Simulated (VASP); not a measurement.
A run of VASP 6.6.1 is set up as follows.

INCAR

```
PREC = Accurate
ENCUT = 500
EDIFF = 1E-6
ISMEAR = -1
SIGMA = 0.03
LREAL = False
LASPH = True
NELM = 120
ALGO = Normal
ISIF = 2
LWAVE = False
LCHARG = False
GGA = PS
NBANDS = 36
GGA_COMPAT = False
```

The input KPOINTS:

```
regular mesh
0
Gamma
  6 6 6
```

POSCAR

```
ZnCd2Te3
1.0
    7.0471668432      0.0000000028      0.0000000000
   -3.5235834240      6.1030255095      0.0000000000
    0.0000000000      0.0000000000      4.3458375848
Zn Cd Te
1 2 3
Direct
    0.0000000000      0.0000000000      0.0000000000
    0.3333333333      0.6666666667      0.0000000000
    0.6666666667      0.3333333333      0.0000000000
    0.5000000000      0.0000000000      0.5000000000
    0.0000000000      0.5000000000      0.5000000000
    0.5000000000      0.5000000000      0.5000000000
```

Potentials or basis: VASP PAW PBE potentials, release 64 (Zn, Cd, Te).

The run is started by

```console
$ cat potpaw_PBE.64/Zn/POTCAR potpaw_PBE.64/Cd/POTCAR potpaw_PBE.64/Te/POTCAR > POTCAR
$ mpirun -np 1 vasp_std > vasp.out
```

Problem. Predict the band gap on the k mesh.

Solution. Zero (bands 27 and 28 overlap by 1.14 eV).

Problem. What does it give for the pressure?

Solution. 0.1 GPa.

Stress tensor (GPa, compression positive):
```
0.10 0.00 0.00
0.00 0.10 0.00
0.00 0.00 0.23
```

Caveat: the PAW data sets were made with another functional, which shifts forces and pressure a little; spin-orbit coupling is left out, which moves the levels of the heavy elements.

Cost: the PBEsol single point behind this (6 atoms in its input) took 3.1 min on one MPI rank of virtual AMD Turin. The host was shared, so the time is rough.
